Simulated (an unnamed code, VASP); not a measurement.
**One calculation of InSb, two programs**

INCAR

```
ALGO     = Normal         # electronic algorithm
EDIFF    = 1E-6           # SCF threshold, eV
ENCUT    = 520            # plane-wave cutoff, eV
GGA      = PS             # functional
ISIF     = 2              # what is computed and relaxed
ISMEAR   = 0              # smearing method
LASPH    = True           # aspherical terms in the spheres
LCHARG   = False          # write CHGCAR
LREAL    = False          # projectors in reciprocal space
LWAVE    = False          # write WAVECAR
NBANDS   = 16             # bands
NELM     = 100            # most SCF steps
PREC     = Accurate       # precision mode
SIGMA    = 0.15           # smearing width, eV
```

File KPOINTS:

```
k-points
0
Gamma
  12 12 12
```

The input POSCAR:

```
InSb
1.0
    3.9504389500      0.0000000000      0.0000000000
    0.0000000000      3.9504389500      0.0000000000
    0.0000000000      0.0000000000      3.8076520000
In Sb
1 1
Direct
    0.0000000000      0.0000000000      0.0000000000
    0.5000000000      0.5000000000      0.5000000000
```

Input for the unnamed code:

```yaml
crystal:
  lattice:
    - [3.95043895, 0.0, 0.0]
    - [0.0, 3.95043895, 0.0]
    - [0.0, 0.0, 3.807652]
  atoms:
    - { symbol: In, position: [0.0, 0.0, 0.0] }
    - { symbol: Sb, position: [0.5, 0.5, 0.5] }
basis:
  ecutwfc: 420
kpoints:
  mp_grid: { grid: [12, 12, 12] }
hamiltonian:
  xc: pbesol
scf:
  occupations: { method: gaussian, width: 0.15 }
output:
  forces: true
  stress: true
  eigenvalues: true
```

Change from the starting cell: strain +0.0375 x Voigt [1, 1, 0, 0, 0, 0], atoms carried along.

Alike in both runs: task single point; functional PBEsol; k mesh 12 × 12 × 12; occupations gaussian, width 0.15 eV; no spin polarisation.

|  | VASP | unnamed code |
| --- | --- | --- |
| version | VASP 6.6.1 | unnamed code |
| potentials or method | VASP PAW PBE potentials, release 64 (In_d, Sb) | scalar-relativistic, plane waves, PAW |
| plane-wave cutoff (eV) | 520 | 420 |
| valence electrons in the cell | 18 | 28 |

```tsv
	VASP	unnamed code	unnamed code less VASP
gap on the k mesh at the Fermi level (eV)	none	none	-
pressure (GPa)	-5.4	-5.4	+0.05
traceless stress, the component that is largest in VASP (GPa)	-0.33	-0.33	-0.001
```

VASP's potentials were made for PBE, not for PBEsol. A gap of «none» marks a metal or a gap that the smearing closes. VASP's potentials hold 18 valence electrons a cell and the unnamed code's 28, so a difference there can come from the potentials and not from the codes.

Spin-orbit coupling is off throughout.
